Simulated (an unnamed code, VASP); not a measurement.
## TePtS: VASP beside the unnamed code

The input INCAR:

```
  PREC = Accurate
  ENCUT = 520
  EDIFF = 1E-6
  ISMEAR = -1
  SIGMA = 0.02
  LREAL = False
  LASPH = True
  NELM = 100
  ALGO = Normal
  ISIF = 2
  LWAVE = False
  LCHARG = False
  LDIPOL = True
  IDIPOL = 3
  DIPOL = 0.5 0.5 0.299
  GGA = PE
  NBANDS = 18
```

The input KPOINTS:

```
regular mesh
0
Gamma
  12 12 1
```

The input POSCAR:

```
TePtS
1.0
    3.7922560449      0.0000000000      0.0000000000
   -1.8961280225      3.2678508184      0.0000000000
    0.0000000000      0.0000000000     30.1057745008
Pt S Te
1 1 1
Direct
    0.0001580729      0.0003161457      0.3014890497
    0.3336871227      0.6673742455      0.3413422626
    0.6661548044      0.3323096088      0.2540066017
```

Input for the unnamed code:

```yaml
crystal:
  lattice:
    - [3.7922560449, 0.0, 0.0]
    - [-1.8961280225, 3.2678508184, 0.0]
    - [0.0, 0.0, 30.1057745008]
  atoms:
    - { symbol: Pt, position: [0.0001580729, 0.0003161457, 0.3014890497] }
    - { symbol: S, position: [0.3336871227, 0.6673742455, 0.3413422626] }
    - { symbol: Te, position: [0.6661548044, 0.3323096088, 0.2540066017] }
  periodic: [true, true, false]
kpoints:
  mp_grid: { grid: [12, 12, 1] }
  band_path:
    path:
      - [0.0, 0.0, 0.0]
      - [0.5, 0.0, 0.0]
      - [0.3333333333, 0.3333333333, 0.0]
      - [0.2, 0.0, 0.0]
      - [-0.125, 0.25, 0.0]
    npoints: 1
hamiltonian:
  xc: pbe
scf:
  occupations: { method: fermi_dirac, width: 0.02 }
  n_extra_bands: 4
output:
  forces: true
  stress: true
  eigenvalues: true
```

Change from the starting cell: uniaxial_x strain +0.5%.

Alike in both runs: task single point; functional PBE; k mesh 12 × 12 × 1; occupations fermi-dirac, width 0.02 eV; no spin polarisation.

```csv
,VASP,unnamed code
version,VASP 6.6.1,unnamed code
potentials or method,"VASP PAW PBE potentials, release 64 (Pt, S, Te)","plane waves, PAW"
plane-wave cutoff (eV),520,420
valence electrons in the cell,22,40
```

|  | VASP | unnamed code | unnamed code less VASP |
| --- | --- | --- | --- |
| gap on the k mesh at the Fermi level (eV) | 0.95 | 0.95 | -0.005 |
| rms of the force components (eV/Å) | 0.101 | 0.111 | +0.0101 |

Atom by atom the forces differ by 0.015 eV/Å (rms over components). VASP's potentials hold 22 valence electrons a cell and the unnamed code's 40, so a difference there can come from the potentials and not from the codes.

Spin-orbit coupling is off throughout.

How long it took:

- unnamed code: 12 s of wall time on 4 threads of an Arm Neoverse V2, started by `dft run input.yaml --threads 4 --pin off --max-ram 5529MiB --backend cpu --events-out ev --progress --plain --runs-dir out`.

Each time is that of a single run on a host shared with other jobs, which can slow it. A time includes anything else that the run computed. The unnamed code was a development build.
